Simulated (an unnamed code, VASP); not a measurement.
# Two plane-wave programs on Li3SeF

```
Li Se F
1.0
     3.99656    0.00000    0.00000
     0.00000    3.99656    0.00000
     0.00000    0.00000    3.99656
Li Se F
3 1 1
Direct
  0.50000 0.00000 0.00000
  0.00000 0.50000 0.00000
  0.00000 0.00000 0.50000
  0.50000 0.50000 0.50000
  0.00000 0.00000 0.00000
```

Alike in both runs: functional PBE; k mesh 6 × 6 × 6; occupations gaussian, width 0.02 eV; no spin polarisation.

The unnamed code relaxed the structure, and its values are those at the end. VASP's run is a single point on that final structure, the one shown.

|  | VASP | unnamed code |
| --- | --- | --- |
| version | VASP 6.6.1 | unnamed code |
| potentials or method | VASP PAW PBE potentials, release 64 (Li_sv, Se, F) | scalar-relativistic, plane waves, PAW |
| plane-wave cutoff (eV) | 520 | 420 |
| valence electrons in the cell | 22 | 32 |

The unnamed code gave:

```
gap on the k mesh at the Fermi level (eV) : 3.74
least direct gap on the mesh (eV)         : 4.06
```

Task: Estimate VASP's values.

Result: gap on the k mesh at the Fermi level (eV): 3.76; least direct gap on the mesh (eV): 4.06.

With one functional, cell and mesh, what is left measures potentials, basis and numerics. VASP's potentials hold 22 valence electrons a cell and the unnamed code's 32, so a difference there can come from the potentials and not from the codes.

Noted on VASP's run: the cutoff is under 1.25 times that of the potentials, so the pressure is a little rough.

Time and hardware:

|  | unnamed code | VASP |
| --- | --- | --- |
| wall time | 8.1 s | not given |
| run on | 1 thread | 1 core |
| processor | Arm Neoverse V1 | Intel Xeon Platinum 8259CL (Skylake/Cascade Lake) |
| launch command | `dft run input.yaml --threads 1 --pin off --max-ram 2048MiB --backend cpu --events-out ev --progress --plain --runs-dir out` | `mpirun -np 1 vasp_std > vasp.out` |

Each time is that of a single run on a host shared with other jobs, which can slow it. The unnamed code's time covers its whole relaxation, of 4 steps. The unnamed code was a development build.
